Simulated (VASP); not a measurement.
# Si4C3 (P1) in VASP: further runs, part 2 of 2

VASP 6.6.1. Earlier steps stand in the parts before.

## (4) Single point, HSE06

POSCAR

```
Si4C3
1.0
    4.3600000000      0.0000000000      0.0000000000
    0.0000000000      4.3600000000      0.0000000000
    0.0000000000      0.0000000000      4.3600000000
Si C
4 3
Direct
    0.9973590000      0.0038560000      0.9874800000
    0.0060650000      0.5021360000      0.4975110000
    0.5061400000      0.0141010000      0.5130130000
    0.5141400000      0.5157040000      0.0037810000
    0.2500100000      0.2475510000      0.2584610000
    0.2453710000      0.7500110000      0.7373220000
    0.7534970000      0.2620720000      0.7499290000
```

INCAR.step1

```
SYSTEM = Si4C3
ALGO     = Normal         ! electronic algorithm
EDIFF    = 1E-5           ! SCF threshold, eV
ENCUT    = 520            ! plane-wave cutoff, eV
GGA      = PE             ! functional
GGA_COMPAT= .FALSE.      
ISIF     = 2              ! what is computed and relaxed
ISMEAR   = 0              ! smearing method
LASPH    = .TRUE.         ! aspherical terms in the spheres
LCHARG   = .FALSE.        ! write CHGCAR
LREAL    = .FALSE.        ! projectors in reciprocal space
LWAVE    = .TRUE.         ! write WAVECAR
NBANDS   = 23             ! bands
NELM     = 120            ! most SCF steps
PREC     = Accurate       ! precision mode
SIGMA    = 0.01           ! smearing width, eV
```

INCAR.step2

```
SYSTEM = Si4C3
ALGO     = Normal         ! electronic algorithm
EDIFF    = 1E-6           ! SCF threshold, eV
ENCUT    = 520            ! plane-wave cutoff, eV
GGA      = PE             ! functional
GGA_COMPAT= .FALSE.      
HFSCREEN = 0.2079         ! screening, 1/A
ISIF     = 2              ! what is computed and relaxed
ISMEAR   = 0              ! smearing method
ISTART   = 1            
LASPH    = .TRUE.         ! aspherical terms in the spheres
LCHARG   = .FALSE.        ! write CHGCAR
LHFCALC  = .TRUE.         ! exact exchange
LREAL    = .FALSE.        ! projectors in reciprocal space
LWAVE    = .FALSE.        ! write WAVECAR
NBANDS   = 23             ! bands
NELM     = 120            ! most SCF steps
PREC     = Accurate       ! precision mode
PRECFOCK = Normal       
SIGMA    = 0.01           ! smearing width, eV
```

KPOINTS

```
k-points
0
G
  2 2 2
  0 0 0
```

Started as:

```console
> cat potpaw_PBE.64/Si/POTCAR potpaw_PBE.64/C/POTCAR > POTCAR
> cp INCAR.step1 INCAR
> mpirun -np 1 vasp_std > vasp.out
> cp INCAR.step2 INCAR
> mpirun -np 1 vasp_std > vasp.out
```

Run time: 7.1 min. Hardware: 1 thread of Intel Xeon 8481C, shared host; peak memory 0.29 GiB.

Results (log left out):

```yaml
Free_energy: -55.1801 eV
Pressure: -6.1 GPa
Largest_force: 1.610 eV/Å
Band_gap_on_the_k_mesh: zero (bands 14 and 15 overlap by 2.53 eV)
```

Forces in eV/Å, atoms in the order of the input:
```
Si   0.662 -0.157  1.144
Si  -0.432 -0.032 -0.649
Si  -0.639 -0.663 -0.897
Si  -0.888 -0.073  0.739
C    0.376  0.198 -1.553
C    0.878  0.653  1.031
C    0.042  0.074  0.185
```

Stress tensor (GPa, compression positive):
```
-7.39 -1.83 -0.26
-1.83 -5.73  1.47
-0.26  1.47 -5.05
```

Levels at points of the mesh, in eV from the Fermi level:
```
           k point  band 11  band 12  band 13  band 14  band 15  band 16  band 17  band 18
(0.00, 0.00, 0.00)    -4.60    -4.48    -4.26    -0.52    -0.07     1.06     2.20     2.26
(0.50, 0.00, 0.00)    -4.67    -4.41    -2.85    -2.16     0.52     0.68     2.81     3.35
(0.00, 0.50, 0.00)    -4.77    -4.65    -2.86    -2.39     0.56     0.85     2.71     3.34
(0.00, 0.00, 0.50)    -5.02    -4.82    -2.92    -2.60     0.71     0.90     2.62     3.36
(0.50, 0.50, 0.00)    -4.25    -4.15    -3.96    -2.15     0.99     1.34     4.37     4.71
(0.00, 0.50, 0.50)    -4.06    -3.96    -3.53    -1.90     0.74     1.01     4.64     4.69
(0.50, 0.00, 0.50)    -4.13    -4.05    -3.77    -2.01     0.79     1.28     4.55     4.79
(0.50, 0.50, 0.50)    -3.80    -3.75    -3.36     2.47     2.69     2.88     4.20     4.31
```

Caveat: the k points lie up to 0.72 Å⁻¹ apart, too coarse for converged energies and pressures of a metal; the PAW data sets were made with another functional, which shifts forces and pressure a little.

## (5) Single point, HSE06

POSCAR is that of step 4.

INCAR.step1

```
  PREC = Accurate
  ENCUT = 520
  EDIFF = 1E-5
  ISMEAR = -1
  SIGMA = 0.01
  LREAL = False
  LASPH = True
  NELM = 120
  ALGO = Normal
  ISIF = 2
  LWAVE = True
  LCHARG = False
  NBANDS = 23
  GGA = PE
  GGA_COMPAT = False
```

INCAR.step2

```
  PREC = Accurate
  ENCUT = 520
  EDIFF = 1E-6
  ISMEAR = -1
  SIGMA = 0.01
  LREAL = False
  LASPH = True
  NELM = 120
  ALGO = Normal
  ISIF = 2
  LWAVE = False
  LCHARG = False
  GGA = PE
  LHFCALC = True
  HFSCREEN = 0.2079
  PRECFOCK = Normal
  NBANDS = 23
  ISTART = 1
  GGA_COMPAT = False
```

KPOINTS

```
regular mesh
0
Gamma
  2 2 2
```

Potentials or basis: VASP PAW PBE potentials, release 64 (Si, C).

Started as:

```console
> cat potpaw_PBE.64/Si/POTCAR potpaw_PBE.64/C/POTCAR > POTCAR
> cp INCAR.step1 INCAR
> mpirun -np 1 vasp_std > vasp.out
> cp INCAR.step2 INCAR
> mpirun -np 1 vasp_std > vasp.out
```

OUTCAR:

```text
PREC = Accurate
   ENCUT = 520
   EDIFF = 1E-6
   ISMEAR = -1
   LREAL = False
   LASPH = True
   NELM = 120
   ISIF = 2
   GGA = PE
   LHFCALC = True
   HFSCREEN = 0.2079
   PRECFOCK = Normal
   ISTART = 1

 ion  position               nearest neighbor table
   1  0.997  0.004  0.987-   7 1.86   6 1.89   5 1.93   3 2.98   4 3.00   3 3.03   2 3.05   2 3.06
                             4 3.07   4 3.10   2 3.11   2 3.12   3 3.14
   2  0.006  0.502  0.498-   6 1.83   5 1.86   7 1.88   4 3.04   3 3.05   1 3.05   3 3.05   1 3.06
                             4 3.08   4 3.09   1 3.11   1 3.12   3 3.12   3 3.12   4 3.13
   3  0.506  0.014  0.513-   7 1.84   5 1.87   6 1.89   1 2.98   1 3.03   2 3.05   2 3.05   4 3.05
                             4 3.06   4 3.11   4 3.12   2 3.12   2 3.12   1 3.14
   4  0.514  0.516  0.004-   7 1.88   6 1.94   5 1.98   1 3.00   2 3.04   3 3.05   3 3.06   1 3.07
                             2 3.08   2 3.09   1 3.10   3 3.11   3 3.12   2 3.13
   5  0.250  0.248  0.258-   2 1.86   3 1.87   1 1.93   4 1.98
   6  0.245  0.750  0.737-   2 1.83   3 1.89   1 1.89   4 1.94
   7  0.753  0.262  0.750-   3 1.84   1 1.86   2 1.88   4 1.88

  LATTYP: Found a simple cubic cell.
 ALAT       =     4.3600000000

[... 185 lines left out ...]
 Fermi energy:         9.3695869851

 k-point     1 :       0.0000    0.0000    0.0000
  band No.  band energies     occupation
      1      -9.7737      2.00000
      2      -5.1979      2.00000
      3      -4.8777      2.00000
      4      -1.4224      2.00000
      5      -1.2724      2.00000
      6      -1.1864      2.00000
[... 197 lines left out ...]
     22      15.3944      0.00000
     23      15.7155      0.00000

------------------------ aborting loop because EDIFF is reached ----------------------------------------

  FORCE on cell =-STRESS in cart. coord.  units (eV):
  Direction    XX          YY          ZZ          XY          YZ          ZX
  --------------------------------------------------------------------------------------
  -------------------------------------------------------------------------------------
  Total       -3.8214418     -2.9652779     -2.6116342     -0.9477945      0.7628243     -0.1340051
  in kB      -73.8717467    -57.3213635    -50.4851280    -18.3216811     14.7460477     -2.5904327
  external PRESSURE =     -60.5594127 kB  Pullay stress =       0.0000000 kB

 VOLUME and BASIS-vectors are now :
 -----------------------------------------------------------------------------
  energy-cutoff  :      520.00
  volume of cell :       82.88
      direct lattice vectors                 reciprocal lattice vectors
     4.360000000  0.000000000  0.000000000     0.229357798  0.000000000  0.000000000
     0.000000000  4.360000000  0.000000000     0.000000000  0.229357798  0.000000000
     0.000000000  0.000000000  4.360000000     0.000000000  0.000000000  0.229357798

 POSITION                                       TOTAL-FORCE (eV/Angst)
 -----------------------------------------------------------------------------------
      4.34849      0.01681      4.30541         0.662459     -0.156576      1.144471
      0.02644      2.18931      2.16915        -0.432144     -0.032193     -0.648744
      2.20677      0.06148      2.23674        -0.639253     -0.663490     -0.896897
      2.24165      2.24847      0.01649        -0.887585     -0.073165      0.738842
      1.09004      1.07932      1.12689         0.376465      0.198056     -1.553246
      1.06982      3.27005      3.21472         0.877977      0.653482      1.030624
      3.28525      1.14263      3.26969         0.042081      0.073887      0.184951
 -----------------------------------------------------------------------------------
    total drift:                               -0.000021      0.000092     -0.000066

  FREE ENERGIE OF THE ION-ELECTRON SYSTEM (eV)
  ---------------------------------------------------
  free  energy   TOTEN  =       -55.1800799722 eV

  energy  without entropy=      -55.1800799722  energy(sigma->0) =      -55.18007997
```

Wall time 6.9 min (1 thread of Intel Xeon 8481C, shared host); peak memory 0.29 GiB.

What came out:

- Free energy: -55.1801 eV
- Pressure: -6.1 GPa
- Largest force: 1.610 eV/Å
- Band gap on the k mesh: zero (bands 14 and 15 overlap by 2.53 eV)

Forces on the atoms (eV/Å):
```
Si   0.662 -0.157  1.144
Si  -0.432 -0.032 -0.649
Si  -0.639 -0.663 -0.897
Si  -0.888 -0.073  0.739
C    0.376  0.198 -1.553
C    0.878  0.653  1.031
C    0.042  0.074  0.185
```

Stress tensor (GPa, compression positive):
```
-7.39 -1.83 -0.26
-1.83 -5.73  1.47
-0.26  1.47 -5.05
```

Caveat: the k points lie up to 0.72 Å⁻¹ apart, too coarse for converged energies and pressures of a metal; the PAW data sets were made with another functional, which shifts forces and pressure a little.

## (6) Overview

```csv
level,cutoff (eV),smearing,grid for exact exchange (PRECFOCK),share of exact exchange,screening parameter,gap on the mesh (eV),pressure (GPa),largest force (eV/Å)
PBE,600,gaussian 0.01 eV,-,-,-,none,-1.5,1.55
PBE,600,fermi-dirac 0.01 eV,-,-,-,none,-1.5,1.55
HSE06,520,gaussian 0.01 eV,Normal,0.25,0.2079 1/Å,none,-6.1,1.61
HSE06,520,fermi-dirac 0.01 eV,Normal,0.25,0.2079 1/Å,none,-6.1,1.61
```

Alike in all rows: task single point; potentials or basis VASP PAW PBE potentials, release 64 (Si, C); no spin polarisation; cell as given; k mesh 2 × 2 × 2.

Caveats: all runs use coarse meshes; forces of over 1 eV/Å act on the atoms, so gaps and moduli don't describe the material at rest (at least some runs); the PAW data sets were made with another functional, which shifts forces and pressure a little (at least some runs).

Absolute energies hang on the potentials; compare differences alone.
